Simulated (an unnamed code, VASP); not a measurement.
# One calculation of SiMo5, two programs

```
Si Mo
1.0
     4.41733    0.00000    0.00000
    -2.20867    3.82552    0.00000
     0.00000    0.00000    5.39025
Si Mo
1 5
Cartesian
  0.0000 0.0000 0.0000
  2.2087 1.2752 4.4782
  0.0000 2.5503 3.6294
  0.0000 2.5503 0.9121
  2.2087 1.2752 1.7609
  0.0000 0.0000 2.6951
```

Alike in both runs: functional PBE; k mesh 4 × 4 × 3; occupations gaussian, width 0.2 eV; no spin polarisation.

The unnamed code relaxed the structure, and its values are those at the end. VASP's run is a single point on that final structure, the one shown.

|  | VASP | unnamed code |
| --- | --- | --- |
| version | VASP 6.6.1 | unnamed code |
| potentials or method | VASP PAW PBE potentials, release 64 (Si, Mo_sv) | scalar-relativistic, plane waves, PAW |
| plane-wave cutoff (eV) | 520 | 420 |
| valence electrons in the cell | 74 | 74 |

|  | VASP | unnamed code | unnamed code less VASP |
| --- | --- | --- | --- |
| gap on the k mesh at the Fermi level (eV) | none | none | - |
| pressure (GPa) | 0.5 | 0.1 | -0.43 |
| rms of the force components (eV/Å) | 0.013 | 0.011 | -0.0018 |

A gap of «none» marks a metal or a gap that the smearing closes.

The k mesh is coarse, so the values compare programs but aren't converged.

Cost of the runs:

|  | unnamed code | VASP |
| --- | --- | --- |
| wall time | 15 s | not given |
| run on | 1 thread | 1 core |
| processor | Intel Xeon at 2.7 GHz | Intel Xeon 6975P-C (Granite Rapids) |
| launch command | `dft run input.yaml --threads 1 --pin off --max-ram 2560MiB --backend cpu --events-out ev --progress --plain --runs-dir out` | `mpirun -np 1 vasp_std > vasp.out` |

Each run was timed once on a host shared with other jobs, which can slow it. The unnamed code's time covers its whole relaxation, of 5 steps. The unnamed code was a development build. These times show the scale of the cost.
